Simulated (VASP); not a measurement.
Set up this calculation in VASP 6.6.1, as the native input.

```
Task                   : single point
Functional             : PBEsol
Dispersion             : D3(BJ)
Potentials or basis    : VASP PAW PBE potentials, release 64 (Ti_sv, C)
Cutoff                 : 600 eV
k mesh                 : 11 × 11 × 11
Occupations            : fermi-dirac, width 0.1 eV
Spin                   : no spin polarisation
Dipole correction      : no
Further INCAR settings : ALGO = Normal; EDIFF = 1e-06; NBANDS = 15
```

The structure of TiC lies in POSCAR:

```
TiC
1.0
    0.0000000000      2.1593000000      2.1593000000
    2.1593000000      0.0000000000      2.1593000000
    2.1593000000      2.1593000000      0.0000000000
Ti C
1 1
Direct
    0.0000000000      0.0000000000      0.0000000000
    0.5000000000      0.5000000000      0.5000000000
```

One way to write it, as run:

INCAR

```
  ALGO = Normal
  EDIFF = 1E-6
  ENCUT = 600
  GGA = PS
  GGA_COMPAT = False
  ISIF = 2
  ISMEAR = -1
  IVDW = 12
  LASPH = True
  LCHARG = True
  LELF = True
  LREAL = False
  LVHAR = True
  LWAVE = False
  NBANDS = 15
  NELM = 120
  PREC = Accurate
  SIGMA = 0.1
```

KPOINTS

```
k-points
0
Gamma
  11 11 11
```

Potentials or basis: VASP PAW PBE potentials, release 64 (Ti_sv, C).

Command:

```sh
$ cat potpaw_PBE.64/Ti_sv/POTCAR potpaw_PBE.64/C/POTCAR > POTCAR
$ mpirun -np 1 vasp_std > vasp.out
```

It gave:

- Pressure: -11.0 GPa
- Band gap on the k mesh: zero (bands 8 and 9 overlap by 1.08 eV)
- Dispersion energy per atom: -0.412 eV

Caveat: the cell stands under tension; the PAW data sets were made with another functional, which shifts forces and pressure a little.

Wall time 16 s on 1 thread of Intel Xeon 8481C, with other jobs on the host, peak memory 0.16 GiB.
